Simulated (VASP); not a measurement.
Set up this calculation in VASP 6.6.1, as the native input.

```yaml
Task: single point
Functional: PBE
Potentials_or_basis: VASP PAW PBE potentials, release 64 (Be, Ge_d)
Cutoff: 520 eV
k_mesh: 6 × 6 × 4
Occupations: gaussian, width 0.1 eV
Spin: no spin polarisation
Dipole_correction: no
Further_INCAR_settings: ALGO = Fast; EDIFF = 1e-07; NBANDS = 37
```

The structure of Be2Ge lies in POSCAR:

```
Be2Ge
1.0
    6.0019945334      0.0000000000      0.0000000000
   -3.0009972667      5.1978797393      0.0000000000
    0.0000000000      0.0000000000      3.8571079686
Be Ge
6 3
Direct
    0.2511052841      0.3336666155      0.2391307362
    0.6663333845     -0.0825613314      0.5724640696
    1.0825613314      0.7488947159      0.9057974029
    0.3336666155      0.2511052841      0.7608692638
   -0.0825613314      0.6663333845      0.4275359304
    0.7488947159      1.0825613314      0.0942025971
    0.3436206349      0.0000000000      0.3333333333
    0.0000000000      0.3436206349      0.6666666667
    0.6563793651      0.6563793651      0.0000000000
```

One way to write it, as run:

INCAR

```
  PREC = Accurate
  ENCUT = 520
  EDIFF = 1E-7
  ISMEAR = 0
  SIGMA = 0.1
  LREAL = False
  LASPH = True
  NELM = 60
  ALGO = Fast
  ISIF = 2
  LWAVE = False
  LCHARG = True
  GGA = PE
  LELF = True
  LVHAR = True
  NBANDS = 37
```

KPOINTS

```
Automatic mesh
0
Gamma
  6 6 4
```

Potentials or basis: VASP PAW PBE potentials, release 64 (Be, Ge_d).

The run is started by

```sh
$ cat potpaw_PBE.64/Be/POTCAR potpaw_PBE.64/Ge_d/POTCAR > POTCAR
$ mpirun -np 1 vasp_std > vasp.out
```

It gave:

```yaml
Pressure: 0.3 GPa
Largest_force: 0.023 eV/Å
Band_gap_on_the_k_mesh: zero (bands 27 and 28 overlap by 1.69 eV)
```

Caveat: the k points lie up to 0.41 Å⁻¹ apart, too coarse for converged energies and pressures of a metal.

It took 2 min on 1 thread of Intel(R) Xeon(R) 6975P-C (Granite Rapids), on a shared host, peak memory 0.28 GiB.
